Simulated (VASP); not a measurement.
# TiCo2 (Fd-3m) in VASP: single point with PBEsol

Aim: the single point of TiCo2 with PBEsol.

Everything below comes from runs of VASP 6.6.1. Logs are shortened: lines on timing, memory, paths and dates and some standing lists are left out, and cuts for length are marked.

### Step 1. The cell of the first run

The structure is cubic, space group Fd-3m (No. 227). The conventional cell has a = 6.681 Å, b = 6.681 Å, c = 6.681 Å, α = 90.00°, β = 90.00°, γ = 90.00°. Within 3.7 Å of Ti (site symmetry -43m) lie 12 Co at 2.77 Å and 4 Ti at 2.89 Å. Co (site symmetry -3m) has 6 Co at 2.36 Å and 6 Ti at 2.77 Å within 3.1 Å.

### Step 2. Single point, PBEsol (12.43 Å³/atom)

INCAR

```
ALGO = Fast
EDIFF = 1E-6
ENCUT = 520
GGA = PS
ISIF = 2
ISMEAR = 0
LASPH = T
LCHARG = F
LREAL = F
LWAVE = F
NBANDS = 39
NELM = 80
PREC = Accurate
SIGMA = 0.1
```

KPOINTS

```
k-points
0
Gamma
  10 10 10
```

POSCAR

```
TiCo2
1.0
    0.0000000000      3.3405762691      3.3405762691
    3.3405762691      0.0000000000      3.3405762691
    3.3405762691      3.3405762691      0.0000000000
Ti Co
2 4
Direct
    0.5000000000      0.5000000000      0.5000000000
    0.7500000000      0.7500000000      0.7500000000
    0.1250000000      0.1250000000      0.1250000000
    0.6250000000      0.1250000000      0.1250000000
    0.1250000000      0.1250000000      0.6250000000
    0.1250000000      0.6250000000      0.1250000000
```

Potentials or basis: VASP PAW PBE potentials, release 64 (Ti_sv, Co).

The run is started by

```sh
cat potpaw_PBE.64/Ti_sv/POTCAR potpaw_PBE.64/Co/POTCAR > POTCAR
mpirun -np 1 vasp_std > vasp.out
```

OUTCAR:

```text
EDIFF = 1E-6
   ENCUT = 520
   GGA = PS
   ISIF = 2
   ISMEAR = 0
   LASPH = T
   LREAL = F
   NELM = 80
   PREC = Accurate

 ion  position               nearest neighbor table
   1  0.500  0.500  0.500-   3 2.77   5 2.77   6 2.77   3 2.77   4 2.77   5 2.77   3 2.77   4 2.77
                             6 2.77   4 2.77   5 2.77   6 2.77   2 2.89   2 2.89   2 2.89   2 2.89
   2  0.750  0.750  0.750-   4 2.77   5 2.77   6 2.77   3 2.77   4 2.77   6 2.77   3 2.77   4 2.77
                             5 2.77   3 2.77   5 2.77   6 2.77   1 2.89   1 2.89   1 2.89   1 2.89
   3  0.125  0.125  0.125-   4 2.36   5 2.36   6 2.36   5 2.36   6 2.36   4 2.36   1 2.77   2 2.77
                             1 2.77   2 2.77   1 2.77   2 2.77
   4  0.625  0.125  0.125-   3 2.36   5 2.36   6 2.36   3 2.36   5 2.36   6 2.36   2 2.77   1 2.77
                             1 2.77   2 2.77   2 2.77   1 2.77
   5  0.125  0.125  0.625-   3 2.36   3 2.36   4 2.36   6 2.36   6 2.36   4 2.36   1 2.77   2 2.77
                             1 2.77   2 2.77   1 2.77   2 2.77
   6  0.125  0.625  0.125-   3 2.36   5 2.36   3 2.36   4 2.36   5 2.36   4 2.36   2 2.77   1 2.77
                             2 2.77   2 2.77   1 2.77   1 2.77

  LATTYP: Found a face centered cubic cell.
 ALAT       =     6.6811525382

  Lattice vectors:

 A1 = (   0.0000000000,   3.3405762691,   3.3405762691)
 A2 = (   3.3405762691,   0.0000000000,   3.3405762691)
 A3 = (   3.3405762691,   3.3405762691,   0.0000000000)

Analysis of symmetry for initial positions (statically):
=====================================================================
 Subroutine PRICEL returns:
 Original cell was already a primitive cell.

 Routine SETGRP: Setting up the symmetry group for a
 face centered cubic supercell.

 Subroutine GETGRP returns: Found 48 space group operations
 (whereof 24 operations were pure point group operations)
 out of a pool of 48 trial point group operations.

The static configuration has the point symmetry T_d .
 The point group associated with its full space group is O_h .

Analysis of symmetry for dynamics (positions and initial velocities):
=====================================================================
 Subroutine PRICEL returns:
 Original cell was already a primitive cell.

 Routine SETGRP: Setting up the symmetry group for a
 face centered cubic supercell.

 Subroutine GETGRP returns: Found 48 space group operations
 (whereof 24 operations were pure point group operations)
 out of a pool of 48 trial point group operations.

The dynamic configuration has the point symmetry T_d .
 The point group associated with its full space group is O_h .

 Subroutine INISYM returns: Found 48 space group operations
 (whereof 24 operations are pure point group operations),
 and found     1 'primitive' translations

----------------------------------------------------------------------------------------

                                     Primitive cell

  volume of cell :      74.5580

  direct lattice vectors                    reciprocal lattice vectors
     0.000000000  3.340576269  3.340576269    -0.149674775  0.149674775  0.149674775
     3.340576269  0.000000000  3.340576269     0.149674775 -0.149674775  0.149674775
     3.340576269  3.340576269  0.000000000     0.149674775  0.149674775 -0.149674775

  length of vectors
     4.724288266  4.724288266  4.724288266     0.259244314  0.259244314  0.259244314

  position of ions in fractional coordinates (direct lattice)
     0.500000000  0.500000000  0.500000000
     0.750000000  0.750000000  0.750000000
     0.125000000  0.125000000  0.125000000
     0.625000000  0.125000000  0.125000000
     0.125000000  0.125000000  0.625000000
     0.125000000  0.625000000  0.125000000

  ion indices of the primitive-cell ions
   primitive index   ion index
                 1           1
                 2           2
                 3           3
                 4           4
                 5           5
                 6           6

----------------------------------------------------------------------------------------

 KPOINTS: k-points

Automatic generation of k-mesh.
 Grid dimensions read from file:
 generate k-points for:   10   10   10

 Generating k-lattice:

  Cartesian coordinates                     Fractional coordinates (reciprocal lattice)
    -0.014967477  0.014967477  0.014967477     0.100000000  0.000000000  0.000000000
     0.014967477 -0.014967477  0.014967477     0.000000000  0.100000000  0.000000000
     0.014967477  0.014967477 -0.014967477     0.000000000  0.000000000  0.100000000

  Length of vectors
     0.025924431  0.025924431  0.025924431

  Shift w.r.t. Gamma in fractional coordinates (k-lattice)
     0.000000000  0.000000000  0.000000000

 Subroutine IBZKPT returns following result:
 ===========================================

 Found     47 irreducible k-points:

 Following reciprocal coordinates:
            Coordinates               Weight
  0.000000  0.000000  0.000000      1.000000
  0.100000  0.000000  0.000000      8.000000
  0.200000  0.000000  0.000000      8.000000
  0.300000  0.000000  0.000000      8.000000
  0.400000  0.000000  0.000000      8.000000
  0.500000  0.000000  0.000000      4.000000
[... 16 lines left out ...]
  0.300000  0.300000  0.000000      6.000000
  0.400000  0.300000  0.000000     24.000000
 [... further k-points ...]
   k-points           NKPTS =     47   k-points in BZ     NKDIM =     47   number of bands    NBANDS=     39
   number of dos      NEDOS =    301   number of ions     NIONS =      6
   total plane-waves  NPLWV =  46656
   dimension x,y,z NGX =    36 NGY =   36 NGZ =   36
   dimension x,y,z NGXF=    72 NGYF=   72 NGZF=   72
   ions per type =               2   4
   NGX,Y,Z   is equivalent  to a cutoff of  12.67, 12.67, 12.67 a.u.
   NGXF,Y,Z  is equivalent  to a cutoff of  25.34, 25.34, 25.34 a.u.
 SYSTEM =  unknown system
   PREC   = accura    normal or accurate (medium, high low for compatibility)
   ISTART =      0    job   : 0-new  1-cont  2-samecut
   ICHARG =      2    charge: 1-file 2-atom 10-const
   ISPIN  =      1    spin polarized calculation?
   LNONCOLLINEAR =      F non collinear calculations
   LSORBIT =      F    spin-orbit coupling
   LASPH  =      T    aspherical Exc in radial PAW
   ENCUT  =  520.0 eV  38.22 Ry    6.18 a.u.   8.78  8.78  8.78*2*pi/ulx,y,z
   NELM   =     80;   NELMIN=  2; NELMDL= -5     # of ELM steps
   EDIFF  = 0.1E-05   stopping-criterion for ELM
   LREAL  =      F    real-space projection
   EDIFFG = 0.1E-04   stopping-criterion for IOM
   NSW    =      0    number of steps for IOM
   IBRION =     -1    ionic relax: 0-MD 1-quasi-New 2-CG
   NFREE  =      0    steps in history (QN), initial steepest desc. (CG)
   ISIF   =      2    stress and relaxation
   ISYM   =      2    0-nonsym 1-usesym 2-fastsym
   POTIM  = 0.5000    time-step for ionic-motion
   TEBEG  =    0.0;   TEEND  =   0.0 temperature during run
   PSTRESS=    0.0 pullay stress
   NELECT =      60.0000    total number of electrons
   NUPDOWN=      -1.0000    fix difference up-down
   EMIN   =  10.00;   EMAX   =-10.00  energy-range for DOS
   EFERMI =   0.00;   METHOD = LEGACY
   ISMEAR =     0;   SIGMA  =   0.10  broadening in eV -4-tet -1-fermi 0-gaus
   EFERMI_NEDOS =   21; number of points for ismear=-14 and -15
   IALGO  =     68    algorithm
   IMIX   =      4    mixing-type and parameters
     AMIX     =   0.40;   BMIX     =  1.00
     AMIX_MAG =   1.60;   BMIX_MAG =  1.00
  volume/ion in A,a.u.               =      12.43        83.86
  Fermi-wavevector in a.u.,A,eV,Ry     =   1.522745  2.877571 31.548542  2.318752
  Thomas-Fermi vector in A             =   2.631283
   LORBIT       =      0    0 simple, 1 ext, 2 COOP (PROOUT), +10 PAW based schemes
   GGA     = PS    functional components
   LHFCALC =     F    Hartree Fock is set to
   AEXX    =    0.0000 exact exchange contribution
   IVDW    =     0    specifies the selected vdW correction
   LEPSILON=     F    determine dielectric tensor
   LRPA    =     F    only Hartree local field effects (RPA)
 non-spin polarized calculation
 RMM-DIIS sequential band-by-band and
 Gauss-broadening in eV      SIGMA  =   0.10
  energy-cutoff  :      520.00
  volume of cell :       74.56
 maximum number of plane-waves:      2044
   NGX = 17   NGY = 17   NGZ = 17

 number of electron      60.0000005 magnetization

 Free energy of the ion-electron system (eV)
  ---------------------------------------------------
  ext. energy  EPLUGINS =         0.00000000
  ---------------------------------------------------
  free energy    TOTEN  =       -49.56671733 eV

  energy without entropy =      -49.52145665  energy(sigma->0) =      -49.54408699

 E-fermi :   9.8041     XC(G=0): -12.9974

 val. band max:        9.7923267581   @ k =   0.5000   0.4000   0.0000
 cond. band min:       9.8065809025   @ k =   0.5000   0.3000   0.1000
 fundamental gap:      0.0142541443
 Fermi energy:         9.8041333930

 k-point     1 :       0.0000    0.0000    0.0000
  band No.  band energies     occupation
      1     -47.1477      2.00000
      2     -47.0613      2.00000
      3     -23.5384      2.00000
      4     -23.5384      2.00000
      5     -23.5384      2.00000
      6     -23.3473      2.00000
[... 31 lines left out ...]
     38      11.1542      0.00000
     39      12.3141      0.00000

 k-point     2 :       0.1000    0.0000    0.0000
  band No.  band energies     occupation
      1     -47.1461      2.00000
      2     -47.0628      2.00000
      3     -23.5405      2.00000
      4     -23.5405      2.00000
      5     -23.5378      2.00000
      6     -23.3485      2.00000
[... 913 lines left out ...]
     38      11.9306      0.00000
     39      12.6847      0.00000

 k-point    24 :       0.4000    0.3000    0.0000
  band No.  band energies     occupation
      1     -47.1235      2.00000
      2     -47.0853      2.00000
      3     -23.5732      2.00000
      4     -23.5712      2.00000
      5     -23.4875      2.00000
      6     -23.4020      2.00000
[... 31 lines left out ...]
     38      11.8493      0.00000
     39      12.1282      0.00000

 [... further k-points ...]

------------------------ aborting loop because EDIFF is reached ----------------------------------------

  FORCE on cell =-STRESS in cart. coord.  units (eV):
  Direction    XX          YY          ZZ          XY          YZ          ZX
  --------------------------------------------------------------------------------------
  -------------------------------------------------------------------------------------
  Total       -5.7080194     -5.7080194     -5.7080194      0.0000000     -0.0000000      0.0000000
  in kB     -122.6596875   -122.6596875   -122.6596875      0.0000000     -0.0000000      0.0000000
  external PRESSURE =    -122.6596875 kB  Pullay stress =       0.0000000 kB

 VOLUME and BASIS-vectors are now :
 -----------------------------------------------------------------------------
  energy-cutoff  :      520.00
  volume of cell :       74.56
      direct lattice vectors                 reciprocal lattice vectors
     0.000000000  3.340576269  3.340576269    -0.149674775  0.149674775  0.149674775
     3.340576269  0.000000000  3.340576269     0.149674775 -0.149674775  0.149674775
     3.340576269  3.340576269  0.000000000     0.149674775  0.149674775 -0.149674775

 POSITION                                       TOTAL-FORCE (eV/Angst)
 -----------------------------------------------------------------------------------
      3.34058      3.34058      3.34058        -0.000000     -0.000000     -0.000000
      5.01086      5.01086      5.01086         0.000000      0.000000      0.000000
      0.83514      0.83514      0.83514         0.000000     -0.000000     -0.000000
      0.83514      2.50543      2.50543         0.000000     -0.000000     -0.000000
      2.50543      2.50543      0.83514         0.000000     -0.000000     -0.000000
      2.50543      0.83514      2.50543         0.000000     -0.000000     -0.000000
 -----------------------------------------------------------------------------------
    total drift:                                0.000000      0.000000      0.000000

  FREE ENERGIE OF THE ION-ELECTRON SYSTEM (eV)
  ---------------------------------------------------
  free  energy   TOTEN  =       -49.5667173317 eV

  energy  without entropy=      -49.5214566494  energy(sigma->0) =      -49.54408699
```

Wall time 12 min (1 thread of Intel Xeon 8259CL, shared host); peak memory 0.28 GiB.

Results:

* Free energy: -49.5667 eV
* Pressure: -12.3 GPa
* Band gap on the k mesh: zero (bands 30 and 31 overlap by 0.76 eV)

Levels at points of the mesh, in eV from the Fermi level:
| k point | band 27 | band 28 | band 29 | band 30 | band 31 | band 32 | band 33 | band 34 |
| --- | --- | --- | --- | --- | --- | --- | --- | --- |
| (0.00, 0.00, 0.00) | -0.59 | -0.59 | -0.52 | -0.52 | -0.52 | 0.78 | 0.78 | 0.78 |
| (0.50, 0.00, 0.00) | -0.58 | -0.35 | -0.35 | 0.14 | 0.14 | 0.54 | 0.54 | 0.78 |
| (0.50, 0.50, 0.00) | -0.54 | -0.54 | -0.49 | -0.49 | -0.03 | -0.03 | 0.86 | 0.86 |

Caveat: the cell stands under tension; the PAW data sets were made with another functional, which shifts forces and pressure a little; the run has no spin polarisation.
